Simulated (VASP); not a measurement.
Crystal: Ni.

```
Ni
1.0
     0.00000    1.76194    1.76194
     1.76194    0.00000    1.76194
     1.76194    1.76194    0.00000
Ni
1
Direct
  0.00000 0.00000 0.00000
```

- Program: VASP 6.6.1
- Task: relaxation of cell and atoms
- Functional: r2SCAN
- Potentials or basis: VASP PAW PBE potentials, release 64 (Ni)
- Cutoff: 600 eV
- k mesh: 15 × 15 × 15
- Occupations: fermi-dirac, width 0.1 eV
- Spin: no spin polarisation

At the start: pressure -9.6 GPa; volume 10.94 Å³/atom.

Task: How do energy, volume and symmetry change on relaxing?

Result: Over 3 steps the energy falls by 16.1 meV/atom and the volume is 10.43 Å³/atom (-4.6 %); space group Fm-3m (No. 225, to 0.1 Å) before and after.

The path:
```tsv
step	energy change (eV)	largest force (eV/Å)	pressure (GPa)	volume (Å³)
1	0.0000	0.0000	-9.60	10.94
2	0.0020	0.0000	12.33	9.93
3	-0.0161	0.0000	-0.07	10.43
```

Final structure:
```xyz
1
Lattice="0.0000 1.7343 1.7343 1.7343 0.0000 1.7343 1.7343 1.7343 0.0000" Properties=species:S:1:pos:R:3 pbc="T T T"
Ni    0.0000    0.0000    0.0000
```

Caveat: the PAW data sets were made with another functional, which shifts forces and pressure a little; the run has no spin polarisation.

Timing: the r2SCAN cell relaxation behind this needed 99 s (wall time) on one MPI rank of AMD EPYC 9R45 (Zen 5). Launch command: `mpirun -np 1 vasp_std > vasp.out`. The host was shared with other jobs.
